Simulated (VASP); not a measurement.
Runs of VASP 6.6.1 on AlFe. The structure is that of space group Pm-3m (No. 221), or close to it. The cells are those of the table. 

| task | cell | k mesh | cutoff (eV) | smearing | gap on the mesh (eV) | pressure (GPa) | moment (μB) |
| --- | --- | --- | --- | --- | --- | --- | --- |
| single point | a = 2.875 Å, 2 atoms | 20 × 20 × 20 | 520 | gaussian 0.1 eV | none | 0.0 | 0.70 |
| relaxation of cell and atoms | relaxed from a = 2.910 Å, 2 atoms | 6 × 6 × 6 | 600 | gaussian 0.1 eV | none | 0.0 | 0.73 |
| single point | a = 2.910 Å, 2 atoms | 6 × 6 × 6 | 520 | gaussian 0.1 eV | none | -6.2 | 0.74 |
| single point | a = 2.874 Å, 2 atoms | 6 × 6 × 6 | 520 | gaussian 0.1 eV | none | (a) | 0.73 |
| vibrations by perturbation theory | a = 2.876 Å, 2 atoms | 20 × 20 × 20 | 520 | gaussian 0.2 eV | - | - | 0.70 |

Alike in all rows: level PBE; potentials or basis VASP PAW PBE potentials, release 64 (Al, Fe); spin collinear, ferromagnetic start.

Estimate the missing entries.

(a) 0.1.

Caveats: some runs use coarse meshes; the cell stands under tension (at least some runs).

A gap of «none» marks levels without a gap at the run's occupations.

Cost: 5 timed runs behind this took 20 s to 21 min of wall time each (median 32 s), on one MPI rank of Intel Xeon Platinum 8488C (Sapphire Rapids) or virtual AMD Turin. The hosts were shared with other jobs.
